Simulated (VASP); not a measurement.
Here is a VASP 6.6.1 calculation.

The input INCAR:

```
  ALGO = Normal
  EDIFF = 1E-7
  EDIFFG = -0.02
  ENCUT = 520
  GGA = PE
  IBRION = 2
  ISIF = 2
  ISMEAR = 0
  KPAR = 2
  LASPH = T
  LCHARG = F
  LREAL = Auto
  LWAVE = F
  NELM = 100
  NSW = 80
  PREC = Accurate
  SIGMA = 0.02
```

File KPOINTS:

```
Automatic mesh
0
Gamma
  2 2 2
  0.5 0.5 0.5
```

Contents of POSCAR:

```
Si16C17
1.0
    4.3797259441      4.3797259441      4.3797259441
   -4.3797259441      4.3797259441     -4.3797259441
   -4.3797259441     -4.3797259441      4.3797259441
Si C
16 17
Direct
    0.2500000000      0.0000000000      0.0000000000
    0.2500000000      0.7500000000      0.2500000000
    0.5000000000      0.7500000000      0.0000000000
    0.2500000000      0.5000000000      0.5000000000
    0.5000000000      0.5000000000      0.2500000000
    0.7500000000      0.5000000000      0.0000000000
    0.2500000000      0.2500000000      0.7500000000
    0.5000000000      0.2500000000      0.5000000000
    0.7500000000      0.2500000000      0.2500000000
    0.0000000000      0.2500000000      0.0000000000
    0.5000000000      0.0000000000      0.7500000000
    0.7500000000      0.0000000000      0.5000000000
    0.0000000000      0.0000000000      0.2500000000
    0.7500000000      0.7500000000      0.7500000000
    0.0000000000      0.7500000000      0.5000000000
    0.0000000000      0.5000000000      0.7500000000
    0.5000000000      0.2500000000      0.2500000000
    0.5000000000      0.0000000000      0.5000000000
    0.7500000000      0.0000000000      0.2500000000
    0.5000000000      0.7500000000      0.7500000000
    0.7500000000      0.7500000000      0.5000000000
    0.0000000000      0.7500000000      0.2500000000
    0.5000000000      0.5000000000      0.0000000000
    0.7500000000      0.5000000000      0.7500000000
    0.0000000000      0.5000000000      0.5000000000
    0.2500000000      0.5000000000      0.2500000000
    0.7500000000      0.2500000000      0.0000000000
    0.0000000000      0.2500000000      0.7500000000
    0.2500000000      0.2500000000      0.5000000000
    0.0000000000      0.0000000000      0.0000000000
    0.2500000000      0.0000000000      0.7500000000
    0.2500000000      0.7500000000      0.0000000000
    0.4716759314     -0.0331584394     -0.0144857876
```

Potentials or basis: VASP PAW PBE potentials, release 64 (Si, C).

Command:

```sh
$ cat potpaw_PBE.64/Si/POTCAR potpaw_PBE.64/C/POTCAR > POTCAR
$ mpirun -np 2 vasp_std > vasp.out
```

Task: Predict the energy gained by relaxing.

Result: 111.2 meV/atom.

Task: Predict the band gap on the k mesh.

Result: 0.52 eV.

Final structure:
```yaml
crystal:
  lattice:
    - [4.37973, 4.37973, 4.37973]
    - [-4.37973, 4.37973, -4.37973]
    - [-4.37973, -4.37973, 4.37973]
  atoms:
    - { symbol: Si, position: [0.25312, 0.01577, 0.99954] }
    - { symbol: Si, position: [0.24321, 0.74977, 0.25894] }
    - { symbol: Si, position: [0.56385, 0.75409, 0.99961] }
    - { symbol: Si, position: [0.25426, 0.50258, 0.49962] }
    - { symbol: Si, position: [0.50433, 0.50722, 0.25205] }
    - { symbol: Si, position: [0.75443, 0.49850, 0.99959] }
    - { symbol: Si, position: [0.25188, 0.25474, 0.74710] }
    - { symbol: Si, position: [0.50048, 0.25316, 0.49815] }
    - { symbol: Si, position: [0.74988, 0.25080, 0.24799] }
    - { symbol: Si, position: [0.00048, 0.25684, 0.99957] }
    - { symbol: Si, position: [0.50145, 0.00239, 0.75108] }
    - { symbol: Si, position: [0.75419, 0.00248, 0.49951] }
    - { symbol: Si, position: [0.01490, 0.00972, 0.25310] }
    - { symbol: Si, position: [0.76137, 0.75618, 0.74609] }
    - { symbol: Si, position: [0.00187, 0.75453, 0.50095] }
    - { symbol: Si, position: [0.98373, 0.49025, 0.74005] }
    - { symbol: C, position: [0.50414, 0.26074, 0.25469] }
    - { symbol: C, position: [0.50125, 0.00181, 0.49658] }
    - { symbol: C, position: [0.77465, 0.01371, 0.26183] }
    - { symbol: C, position: [0.51242, 0.75151, 0.73737] }
    - { symbol: C, position: [0.75493, 0.75452, 0.49756] }
    - { symbol: C, position: [0.99776, 0.75295, 0.25230] }
    - { symbol: C, position: [0.50654, 0.49749, 0.99960] }
    - { symbol: C, position: [0.74501, 0.50019, 0.74686] }
    - { symbol: C, position: [0.00420, 0.50475, 0.50248] }
    - { symbol: C, position: [0.25229, 0.50408, 0.24929] }
    - { symbol: C, position: [0.75128, 0.25200, 0.99955] }
    - { symbol: C, position: [0.00257, 0.25429, 0.74984] }
    - { symbol: C, position: [0.25698, 0.25661, 0.50161] }
    - { symbol: C, position: [0.00134, 0.01309, 0.99958] }
    - { symbol: C, position: [0.24901, 0.00558, 0.74441] }
    - { symbol: C, position: [0.18686, 0.74909, 0.99945] }
    - { symbol: C, position: [0.37702, 0.83542, 0.99956] }
```

Caveat: the cell differs from its parent crystal (with an interstitial atom).

Timing: the PBE relaxation behind this (33 atoms in its input) needed 22 min of wall time on 2 MPI ranks of Intel Xeon Platinum 8559C (Emerald Rapids). The host was shared, so the time is rough.
